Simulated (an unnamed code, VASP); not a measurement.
**One calculation of Ir3C, two programs**

INCAR

```
SYSTEM = Ir3C
PREC     = Accurate       ! precision mode
ENCUT    = 520            ! plane-wave cutoff, eV
EDIFF    = 1E-6           ! SCF threshold, eV
ISMEAR   = 0              ! smearing method
SIGMA    = 0.1            ! smearing width, eV
LREAL    = .False.        ! projectors in reciprocal space
LASPH    = .True.         ! aspherical terms in the spheres
NELM     = 150            ! most SCF steps
ALGO     = Normal         ! electronic algorithm
ISIF     = 2              ! what is computed and relaxed
LWAVE    = .False.        ! write WAVECAR
LCHARG   = .True.         ! write CHGCAR
ISPIN    = 2              ! spin polarisation
MAGMOM   = 0 0 0 2        ! initial moments
LORBIT   = 11             ! projections on sites
LMAXMIX  = 4              ! l up to which the mixer works
LDIPOL   = .True.       
IDIPOL   = 3            
DIPOL    = 0.5 0.5 0.331
LELF     = .True.         ! ELF
LVHAR    = .True.       
LVACPOTAV= .True.       
NBANDS   = 28             ! bands
```

File KPOINTS:

```
Automatic mesh
0
Gamma
  12 12 1
  0 0 0
```

File POSCAR:

```
Ir3C
1.0
    2.6946510889      0.0000000000      0.0000000000
   -1.3473255444      2.3336362973      0.0000000000
    0.0000000000      0.0000000000     21.2769546740
Ir C
3 1
Direct
    0.6666666667      0.3333333333      0.1879968286
    0.3333333333      0.6666666667      0.2885049938
    0.0000000000      0.0000000000      0.3890103072
    0.4444444444     -0.4444444444      0.4590391258
```

Input for the unnamed code:

```yaml
crystal:
  lattice:
    - [2.6946510889, 0.0, 0.0]
    - [-1.3473255444, 2.3336362973, 0.0]
    - [0.0, 0.0, 21.276954674]
  atoms:
    - { symbol: Ir, position: [0.6666666667, 0.3333333333, 0.1879968286] }
    - { symbol: Ir, position: [0.3333333333, 0.6666666667, 0.2885049938] }
    - { symbol: Ir, position: [0.0, 0.0, 0.3890103072] }
    - { symbol: C, position: [0.4444444444, -0.4444444444, 0.4590391258], spin: 2.0 }
basis:
  ecutwfc: 420
kpoints:
  mp_grid: { grid: [12, 12, 1] }
hamiltonian:
  xc: lda
  pseudopotentials: { kind: paw, paw: { folder: soft_1 } }
scf:
  occupations: { method: gaussian, width: 0.1 }
output:
  forces: true
  eigenvalues: true
  populations: true
magnetization:
  spin_polarized: true
efield:
  axis: 3
  dipole_correction: true
  ramp_width: 0.04
```

Alike in both runs: task single point; functional LDA; k mesh 12 × 12 × 1; occupations gaussian, width 0.1 eV; collinear spin.

```csv
,VASP,unnamed code
version,VASP 6.6.1,unnamed code
potentials or method,"VASP PAW LDA potentials, release 64 (Ir, C)","scalar-relativistic, plane waves, PAW"
plane-wave cutoff (eV),520,420
valence electrons in the cell,31,55
```

The unnamed code gave:

* gap on the k mesh at the Fermi level (eV): none
* rms of the force components (eV/Å): 1.045
* net moment per atom (μB): 0.00
* work function, face that differs most (eV): 7.29

Question: What did VASP give for the same quantities?

Answer: gap on the k mesh at the Fermi level (eV): none; rms of the force components (eV/Å): 1.019; net moment per atom (μB): 0.00; work function, face that differs most (eV): 7.29.

The unnamed code warns that its potentials were made for another functional, while VASP's fit it. LDA's correlation is that of Perdew and Zunger in VASP and of Perdew and Wang (1992) in the unnamed code. Atom by atom the forces differ by 0.082 eV/Å (rms over components). A gap of «none» marks a metal or a gap that the smearing closes. VASP's potentials hold 31 valence electrons a cell and the unnamed code's 55, so a difference there can come from the potentials and not from the codes. The unnamed code's warnings: seeded moment not kept.

Spin-orbit coupling is off throughout.

How long it took:

|  | unnamed code | VASP |
| --- | --- | --- |
| wall time | 57 s | not given |
| run on | 1 thread | 1 core |
| processor | Arm Neoverse V1 | Intel Xeon 6975P-C (Granite Rapids) |
| launch command | `dft run input.yaml --threads 1 --pin off --max-ram 3072MiB --backend cpu --events-out ev --progress --plain --runs-dir out` | `mpirun -np 1 vasp_std > vasp.out` |

Each time is that of a single run on a host shared with other jobs, which can slow it. A run may also have computed things that aren't shown. The unnamed code was a development build. These times show the scale of the cost.
